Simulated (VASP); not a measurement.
A run of VASP 6.6.1 is set up as follows.

INCAR

```
  PREC = Accurate
  ENCUT = 520
  EDIFF = 1E-7
  ISMEAR = -1
  SIGMA = 0.08
  LREAL = F
  LASPH = T
  NELM = 60
  ALGO = Normal
  ISIF = 2
  LWAVE = F
  LCHARG = F
  LDIPOL = T
  IDIPOL = 3
  DIPOL = 0.5 0.5 0.500
  GGA = PE
  NBANDS = 16
```

KPOINTS

```
Automatic mesh
0
Gamma
  13 9 1
```

Contents of POSCAR:

```
Al4Si
1.0
    2.8574853682      0.0000000000      0.0000000000
    0.0000000000      4.0410945620      0.0000000000
    0.0000000000      0.0000000000     21.7150000000
Si Al
1 4
Direct
    0.0000000000      0.0000000000      0.3733504057
    0.5000000000      0.5000000000      0.4344406940
    0.0000000000      0.0000000000      0.4999999988
    0.5000000000      0.5000000000      0.5655593075
    0.0000000000      0.0000000000      0.6266495940
```

Potentials or basis: VASP PAW PBE potentials, release 64 (Si, Al).

Command:

```console
$ cat potpaw_PBE.64/Si/POTCAR potpaw_PBE.64/Al/POTCAR > POTCAR
$ mpirun -np 1 vasp_std > vasp.out
```

Task: Estimate the largest force.

Result: 0.773 eV/Å.

Task: What does it give for the band gap on the k mesh?

Result: Zero (bands 8 and 9 overlap by 1.59 eV).

Forces in eV/Å, atoms in the order of the input:
```
Si   0.000  0.000  0.773
Al   0.000  0.000 -0.458
Al   0.000  0.000 -0.257
Al   0.000  0.000 -0.156
Al   0.000  0.000  0.098
```

Timing: the PBE single point behind this (5 atoms in its input) needed 1.8 min of wall time on one MPI rank of Intel Xeon 6975P-C (Granite Rapids). The host was shared with other jobs, which can slow a run.
